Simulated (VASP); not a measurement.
Runs of VASP 6.6.1 on PbF2. The structure is that of space group Fm-3m (No. 225), or close to it. The cells are those of the table. 

```tsv
task	level	spin	cell	k mesh	cutoff (eV)	smearing	grid for exact exchange (PRECFOCK)	share of exact exchange	screening parameter	gap on the mesh (eV)	pressure (GPa)	moment (μB)	relaxed volume (Å³/atom)
single point	HSE06	non-collinear, zero start, SOC	a = 4.166 Å, angles 60.0°, 3 atoms	4 × 4 × 4	520	gaussian 0.01 eV	Normal	0.25	0.2079 1/Å	-	(a)	0.00	-
relaxation of cell and atoms	r2SCAN+rVV10	off	relaxed from a = 4.216 Å, angles 60.0°, 3 atoms	6 × 6 × 6	600	fermi-dirac 0.02 eV	-	-	-	(b)	0.0	-	17.04
relaxation of cell and atoms	PBE+D3(BJ)	off	relaxed from a = 4.191 Å, angles 60.0°, 3 atoms	6 × 6 × 6	600	fermi-dirac 0.02 eV	-	-	-	4.44	0.0	-	17.61
single point	PBE+D3(BJ)	off	a = 4.216 Å, angles 60.0°, 3 atoms	6 × 6 × 6	520	fermi-dirac 0.02 eV	-	-	-	4.44	-0.2	-	-
single point	PBE	non-collinear, zero start, SOC	a = 4.166 Å, angles 60.0°, 3 atoms	8 × 8 × 8	520	gaussian 0.01 eV	-	-	-	-	3.9	0.00	-
```

Alike in all rows: potentials or basis VASP PAW PBE potentials, release 64 (Pb_d, F).

**Question.** Estimate the missing entries.

**Answer.** (a) 2.1; (b) 4.91.

Caveats: some runs use coarse meshes; spin-orbit coupling is left out, which moves the levels of the heavy elements (at least some runs); the PAW data sets were made with another functional, which shifts forces and pressure a little (at least some runs); the cell stands under pressure (at least some runs).

A k mesh can miss the band edges, and rows without SOC leave out spin-orbit coupling on Pb.

Time and hardware: 5 timed runs behind this (inputs of 3 atoms) took 16 s to 32 min of wall time each (median 1.7 min), on 1 to 2 MPI ranks of AMD EPYC 7R13 (Zen 3) or Intel Xeon Platinum 8259CL (Skylake/Cascade Lake). Of these: PBE+D3(BJ) single point, 16 s on one MPI rank; HSE06 single point with spin-orbit coupling, 32 min on 2 MPI ranks. Launch command of the longest: `mpirun -np 2 vasp_ncl > vasp.out`. The times give a sense of scale, and aren't a controlled comparison. The hosts were shared with other jobs.
